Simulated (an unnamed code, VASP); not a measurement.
**SnS2: VASP beside the unnamed code**

POSCAR

```
SnS2
1.0
    3.8591705169      0.0000000000      0.0000000000
   -1.9295852585      3.3421397051      0.0000000000
    0.0000000000      0.0000000000      5.6599613011
Sn S
1 2
Direct
    0.0000000000      0.0000000000      0.0000000000
    0.3333333333      0.6666666667      0.2461743785
    0.6666666667      0.3333333333      0.7538256215
```

INCAR.step1

```
PREC = Accurate
ENCUT = 550
ISMEAR = 0
SIGMA = 0.01
LREAL = F
LASPH = T
NELM = 120
NBANDS = 20
GGA = PE
ALGO = Normal
EDIFF = 1E-5
LWAVE = T
LCHARG = F
GGA_COMPAT = F
```

File INCAR.step2:

```
PREC = Accurate
ENCUT = 550
EDIFF = 1E-6
ISMEAR = 0
SIGMA = 0.01
LREAL = F
LASPH = T
NELM = 120
ALGO = Normal
ISIF = 2
LWAVE = F
LCHARG = F
METAGGA = R2SCAN
LMIXTAU = T
NBANDS = 20
ISTART = 1
GGA_COMPAT = F
```

Contents of KPOINTS:

```
Automatic mesh
0
Gamma
  12 12 4
```

Input for the unnamed code:

```yaml
crystal:
  lattice:
    - [3.8591705169, 0.0, 0.0]
    - [-1.9295852585, 3.3421397051, 0.0]
    - [0.0, 0.0, 5.6599613011]
  atoms:
    - { symbol: Sn, position: [0.0, 0.0, 0.0] }
    - { symbol: S, position: [0.3333333333, 0.6666666667, 0.2461743785] }
    - { symbol: S, position: [0.6666666667, 0.3333333333, 0.7538256215] }
kpoints:
  mp_grid: { grid: [12, 12, 4] }
  band_path:
    path:
      - [0.0, 0.0, 0.0]
      - [0.5, 0.0, 0.0]
      - [0.3333333333, 0.3333333333, 0.0]
      - [0.0, 0.0, 0.5]
      - [0.5, 0.0, 0.5]
      - [0.3333333333, 0.3333333333, 0.5]
      - [0.0, -0.5, 0.25]
    npoints: 1
hamiltonian:
  xc: r2scan
scf:
  occupations: { method: fixed }
  n_extra_bands: 4
output:
  forces: true
  stress: true
  eigenvalues: true
```

Change from the starting cell: epitaxial_xy strain +5.4%.

Alike in both runs: task single point; functional r2SCAN; k mesh 12 × 12 × 4; no spin polarisation.

```csv
,VASP,unnamed code
version,VASP 6.6.1,unnamed code
potentials or method,"VASP PAW PBE potentials, release 64 (Sn_d, S)","plane waves, PAW"
plane-wave cutoff (eV),550,500
occupations,"gaussian, width 0.01 eV",fixed
valence electrons in the cell,26,26
```

```csv
,VASP,unnamed code,unnamed code less VASP
gap on the k mesh at the Fermi level (eV),0.94,0.91,-0.025
pressure (GPa),-3.9,-3.9,+0.05
"traceless stress, the component that is largest in VASP (GPa)",4.69,4.67,-0.020
rms of the force components (eV/Å),0.016,0.017,+0.0010
```

VASP's potentials were made for PBE, not for r2SCAN. Atom by atom the forces differ by 0.001 eV/Å (rms over components).

Time and hardware:

|  | VASP | unnamed code |
| --- | --- | --- |
| wall time | not given | 4.1 s |
| run on | 1 core | 4 threads |
| processor | Intel Xeon 8259CL | Arm Neoverse V1 |
| launch command | `mpirun -np 1 vasp_std > vasp.out` | `dft run input.yaml --threads 4 --pin off --max-ram 5529MiB --backend cpu --events-out ev --progress --plain --runs-dir out` |

Each run was timed once on a host shared with other jobs, which can slow it. A time includes anything else that the run computed. The unnamed code was a development build. These times show the scale of the cost.
